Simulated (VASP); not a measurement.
A run of VASP 6.6.1 is set up as follows.

Contents of POSCAR:

```
TaTe
1.0
    3.4200900000      0.0000000000      0.0000000000
    0.0000000000      3.4200900000      0.0000000000
    0.0000000000      0.0000000000      3.4200900000
Ta Te
1 1
Direct
    0.5000000000      0.5000000000      0.5000000000
    0.0000000000      0.0000000000      0.0000000000
```

File INCAR.step1:

```
PREC     = Accurate       # precision mode
ENCUT    = 440            # plane-wave cutoff, eV
EDIFF    = 1E-5           # SCF threshold, eV
ISMEAR   = -1             # smearing method
SIGMA    = 0.05           # smearing width, eV
LREAL    = F              # projectors in reciprocal space
LASPH    = T              # aspherical terms in the spheres
NELM     = 120            # most SCF steps
ALGO     = Normal         # electronic algorithm
ISIF     = 2              # what is computed and relaxed
LWAVE    = T              # write WAVECAR
LCHARG   = F              # write CHGCAR
NBANDS   = 16             # bands
GGA      = PE             # functional
GGA_COMPAT= F
```

Contents of INCAR.step2:

```
PREC     = Accurate       # precision mode
ENCUT    = 440            # plane-wave cutoff, eV
EDIFF    = 1E-6           # SCF threshold, eV
ISMEAR   = -1             # smearing method
SIGMA    = 0.05           # smearing width, eV
LREAL    = F              # projectors in reciprocal space
LASPH    = T              # aspherical terms in the spheres
NELM     = 120            # most SCF steps
ALGO     = Normal         # electronic algorithm
ISIF     = 2              # what is computed and relaxed
LWAVE    = F              # write WAVECAR
LCHARG   = F              # write CHGCAR
METAGGA  = R2SCAN         # meta-GGA
LHFCALC  = T              # exact exchange
AEXX     = 0.25           # exact-exchange fraction
LMIXTAU  = T            
PRECFOCK = Normal       
NBANDS   = 16             # bands
ISTART   = 1            
GGA_COMPAT= F
```

The input KPOINTS:

```
regular mesh
0
Gamma
  4 4 4
```

Potentials or basis: VASP PAW PBE potentials, release 64 (Ta_pv, Te).

Command:

```sh
$ cat potpaw_PBE.64/Ta_pv/POTCAR potpaw_PBE.64/Te/POTCAR > POTCAR
$ cp INCAR.step1 INCAR
$ mpirun -np 1 vasp_std > vasp.out
$ cp INCAR.step2 INCAR
$ mpirun -np 1 vasp_std > vasp.out
```

Q: Estimate the band gap on the k mesh.

A: Zero (an odd number of electrons rules out a gap without spin polarisation).

Q: Predict the pressure.

A: -5.7 GPa.

Caveat: the k points lie up to 0.46 Å⁻¹ apart, too coarse for converged energies and pressures of a metal; the PAW data sets were made with another functional, which shifts forces and pressure a little; spin-orbit coupling is left out, which moves the levels of the heavy elements; an odd number of electrons without spin polarisation forces a metal; a magnetic or distorted state may lie lower.

Time and hardware: the r2SCAN0 single point behind this (2 atoms in its input) took 6 min of wall time on one MPI rank of Intel Xeon (Emerald Rapids). The host was shared, so the time is rough.
